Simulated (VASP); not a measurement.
# PtSe2 (P-3m1) in VASP: further runs, part 2 of 2

VASP 6.6.1. Earlier steps stand in the parts before.

## Step 3: Single point, PBE

Input file INCAR:

```
ALGO     = Normal         # electronic algorithm
EDIFF    = 1E-6           # SCF threshold, eV
ENCUT    = 500            # plane-wave cutoff, eV
GGA      = PE             # functional
GGA_COMPAT= F            
ISIF     = 2              # what is computed and relaxed
ISMEAR   = 1              # smearing method
LASPH    = T              # aspherical terms in the spheres
LCHARG   = T              # write CHGCAR
LELF     = T              # ELF
LREAL    = F              # projectors in reciprocal space
LVHAR    = T            
LWAVE    = F              # write WAVECAR
NBANDS   = 18             # bands
NELM     = 120            # most SCF steps
PREC     = Accurate       # precision mode
SIGMA    = 0.2            # smearing width, eV
```

Input file KPOINTS:

```
k-points
0
Gamma
  6 6 4
```

Input file POSCAR:

```
PtSe2
1.0
    3.7286599650      0.0000000000      0.0000000000
   -1.8643299825      3.2291142518      0.0000000000
    0.0000000000      0.0000000000      5.2770333951
Pt Se
1 2
Direct
    0.0000000000      0.0000000000      0.0000000000
    0.3333333333      0.6666666667      0.2462223074
    0.6666666667      0.3333333333      0.7537776926
```

Potentials or basis: VASP PAW PBE potentials, release 64 (Pt, Se).

On the command line:

```sh
$ cat potpaw_PBE.64/Pt/POTCAR potpaw_PBE.64/Se/POTCAR > POTCAR
$ mpirun -np 1 vasp_std > vasp.out
```

OUTCAR:

```text
EDIFF = 1E-6
   ENCUT = 500
   GGA = PE
   ISIF = 2
   ISMEAR = 1
   LASPH = T
   LREAL = F
   NELM = 120
   PREC = Accurate

 ion  position               nearest neighbor table
   1  0.000  0.000  0.000-   2 2.51   3 2.51   3 2.51   2 2.51   3 2.51   2 2.51
   2  0.333  0.667  0.246-   1 2.51   1 2.51   1 2.51
   3  0.667  0.333  0.754-   1 2.51   1 2.51   1 2.51

  LATTYP: Found a hexagonal cell.
 ALAT       =     3.7286599650
 C/A-ratio  =     1.4152627069

  Lattice vectors:

 A1 = (   3.7286599650,   0.0000000000,   0.0000000000)
 A2 = (  -1.8643299825,   3.2291142518,   0.0000000000)
 A3 = (   0.0000000000,   0.0000000000,   5.2770333951)

Analysis of symmetry for initial positions (statically):
=====================================================================
 Subroutine PRICEL returns:
 Original cell was already a primitive cell.

 Routine SETGRP: Setting up the symmetry group for a
 hexagonal supercell.

[... 164 lines left out ...]
  free energy    TOTEN  =       -14.24669199 eV

  energy without entropy =      -14.24716774  energy(sigma->0) =      -14.24685057

 E-fermi :   5.9804     XC(G=0): -10.3856

 val. band max:        5.8456225015   @ k =   0.0000   0.1667   0.2500
 cond. band min:       6.0332236383   @ k =   0.3333   0.3333   0.0000
 fundamental gap:      0.1876011368
 Fermi energy:         5.9803813694

 k-point     1 :       0.0000    0.0000    0.0000
  band No.  band energies     occupation
      1      -9.4187      2.00000
      2      -6.9463      2.00000
      3      -0.9590      2.00000
      4      -0.2356      2.00000
      5      -0.2356      2.00000
      6       2.0915      2.00000
[... 481 lines left out ...]
      5      -0.1801      2.00000
      6       1.5479      2.00000
[... 10 lines left out ...]
     17      13.5836      0.00000
     18      15.9100      0.00000

------------------------ aborting loop because EDIFF is reached ----------------------------------------

  FORCE on cell =-STRESS in cart. coord.  units (eV):
  Direction    XX          YY          ZZ          XY          YZ          ZX
  --------------------------------------------------------------------------------------
  -------------------------------------------------------------------------------------
  Total        1.7308637      1.7308637      1.0059299      0.0000000     -0.0000000      0.0000000
  in kB       43.6462977     43.6462977     25.3660163      0.0000000     -0.0000000      0.0000000
  external PRESSURE =      37.5528706 kB  Pullay stress =       0.0000000 kB

 VOLUME and BASIS-vectors are now :
 -----------------------------------------------------------------------------
  energy-cutoff  :      500.00
  volume of cell :       63.54
      direct lattice vectors                 reciprocal lattice vectors
     3.728659965  0.000000000  0.000000000     0.268192865  0.154841223  0.000000000
    -1.864329982  3.229114252  0.000000000     0.000000000  0.309682446  0.000000000
     0.000000000  0.000000000  5.277033395     0.000000000  0.000000000  0.189500412

 POSITION                                       TOTAL-FORCE (eV/Angst)
 -----------------------------------------------------------------------------------
      0.00000      0.00000      0.00000         0.000000      0.000000      0.000000
     -0.00000      2.15274      1.29932         0.000000     -0.000000      0.179307
      1.86433      1.07637      3.97771        -0.000000      0.000000     -0.179307
 -----------------------------------------------------------------------------------
    total drift:                               -0.000000     -0.000000      0.000000

  FREE ENERGIE OF THE ION-ELECTRON SYSTEM (eV)
  ---------------------------------------------------
  free  energy   TOTEN  =       -14.2466919869 eV

  energy  without entropy=      -14.2471677440  energy(sigma->0) =      -14.24685057
```

stdout:

```text
POSCAR found type information on POSCAR PtSe
 POSCAR found :  2 types and       3 ions
 scaLAPACK will be used
 LDA part: xc-table for (Slater+PW92), standard interpolation
 POSCAR, INCAR and KPOINTS ok, starting setup
 FFT: planning ... GRIDC
 FFT: planning ... GRID_SOFT
 FFT: planning ... GRID
 WAVECAR not read
 entering main loop
```

Run time: 23 s. Hardware: 1 thread of Intel Xeon 8481C, shared host; peak memory 0.19 GiB.

Results:

```
Free energy            : -14.2467 eV
Pressure               : 3.8 GPa
Largest force          : 0.179 eV/Å
Band gap on the k mesh : zero (bands 11 and 12 overlap by 0.15 eV)
```

Forces on the atoms (eV/Å):
```
Pt   0.000  0.000  0.000
Se   0.000  0.000  0.179
Se   0.000  0.000 -0.179
```

Caveat: the cell stands under pressure; spin-orbit coupling is left out, which moves the levels of the heavy elements.

## Step 4: Single point, PBE

Input file INCAR:

```
PREC     = Accurate       # precision mode
ENCUT    = 500            # plane-wave cutoff, eV
EDIFF    = 1E-6           # SCF threshold, eV
ISMEAR   = -1             # smearing method
SIGMA    = 0.05           # smearing width, eV
LREAL    = False          # projectors in reciprocal space
LASPH    = True           # aspherical terms in the spheres
NELM     = 120            # most SCF steps
ALGO     = Normal         # electronic algorithm
ISIF     = 2              # what is computed and relaxed
LWAVE    = False          # write WAVECAR
LCHARG   = False          # write CHGCAR
GGA      = PE             # functional
NBANDS   = 18             # bands
GGA_COMPAT= False
```

Input file KPOINTS:

```
regular mesh
0
Gamma
  6 6 4
```

POSCAR is that of step 3.

On the command line:

```sh
$ cat potpaw_PBE.64/Pt/POTCAR potpaw_PBE.64/Se/POTCAR > POTCAR
$ mpirun -np 1 vasp_std > vasp.out
```

It took 18 s on 1 thread of Intel Xeon 8481C, shared host; peak memory 0.19 GiB.

It converged, with:

| Quantity | Value |
| --- | --- |
| Free energy | -14.2489 eV |
| Pressure | 3.8 GPa |
| Largest force | 0.180 eV/Å |
| Band gap on the k mesh | zero (bands 11 and 12 overlap by 0.15 eV) |

Forces in eV/Å, atoms in the order of the input:
```
Pt   0.000  0.000  0.000
Se   0.000  0.000  0.180
Se   0.000  0.000 -0.180
```

Stress tensor (GPa, compression positive):
```
4.38 0.00 0.00
0.00 4.38 0.00
0.00 0.00 2.53
```

Levels at points of the mesh, in eV from the Fermi level:
| k point | band 8 | band 9 | band 10 | band 11 | band 12 | band 13 | band 14 | band 15 |
| --- | --- | --- | --- | --- | --- | --- | --- | --- |
| (0.00, 0.00, 0.00) | -2.56 | -0.98 | -0.98 | 0.21 | 1.55 | 1.55 | 3.88 | 4.04 |
| (0.50, 0.00, 0.00) | -3.35 | -3.29 | -3.25 | -2.90 | 0.73 | 2.19 | 4.65 | 5.71 |
| (0.00, 0.00, 0.50) | -2.85 | -1.77 | -1.32 | -1.32 | 2.20 | 2.20 | 4.79 | 6.11 |
| (0.50, 0.00, 0.50) | -3.36 | -3.09 | -2.70 | -1.49 | 1.10 | 1.51 | 4.26 | 4.82 |

Caveat: the cell stands under pressure; spin-orbit coupling is left out, which moves the levels of the heavy elements.

## Step 5: Summary

| k mesh | smearing | gap on the mesh (eV) | pressure (GPa) | largest force (eV/Å) |
| --- | --- | --- | --- | --- |
| 6 × 6 × 4, shifted | fermi-dirac 0.02 eV | 0.21 | 3.8 | 0.16 |
| 6 × 6 × 4 | methfessel-paxton 0.2 eV | none | 3.8 | 0.18 |
| 6 × 6 × 4 | fermi-dirac 0.05 eV | none | 3.8 | 0.18 |

Alike in all rows: task single point; level PBE; potentials or basis VASP PAW PBE potentials, release 64 (Pt, Se); no spin polarisation; cell as given; cutoff (eV) 500.

Caveats: the cell stands under pressure; spin-orbit coupling is left out, which moves the levels of the heavy elements; a shifted mesh leaves out Γ, where band edges can lie (at least some runs).

Total energies depend on the potentials used, so only differences within one code and one set of settings carry meaning.

The gap in the log of VASP goes by the Fermi energy; the results here count the filled bands.